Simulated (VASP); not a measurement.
# FeO (Wuestite): single point with PBEsol

FeO (Wuestite):

```
CELL_PARAMETERS angstrom
0.00000 2.15540 2.15540
2.15540 0.00000 2.15540
2.15540 2.15540 0.00000
ATOMIC_POSITIONS crystal
Fe 0.00000 0.00000 0.00000
O 0.50000 0.50000 0.50000
```

- Program: VASP 6.6.1
- Task: single point
- Functional: PBEsol
- Potentials or basis: VASP PAW PBE potentials, release 64 (Fe, O)
- Cutoff: 520 eV
- k mesh: 11 × 11 × 11
- Occupations: fermi-dirac, width 0.05 eV
- Spin: no spin polarisation
- Dipole correction: no
- Further INCAR settings: ALGO = Normal; EDIFF = 1e-06; NBANDS = 14

```
Pressure               : -33.4 GPa
Band gap on the k mesh : zero (band 7 reaches 5.40 eV, above the bottom of band 8 at 4.46 eV)
```

Levels at points of the mesh, in eV from the Fermi level:
| k point | band 5 | band 6 | band 7 | band 8 | band 9 | band 10 |
| --- | --- | --- | --- | --- | --- | --- |
| (0.00, 0.00, 0.00) | -1.27 | -1.27 | -1.27 | -0.90 | -0.90 | 0.91 |

It took 9.5 s on 1 thread of Intel(R) Xeon(R) Platinum 8488C (Sapphire Rapids), on a shared host, peak memory 0.14 GiB.

Caveat: the PAW data sets were made with another functional, which shifts forces and pressure a little; the run has no spin polarisation; semilocal functionals often make such compounds metallic where correlation or magnetic order opens a gap, which also shifts bond lengths. With open d or f shells a metallic result of PBEsol can be an artefact of self-interaction; +U or a hybrid may open a gap.
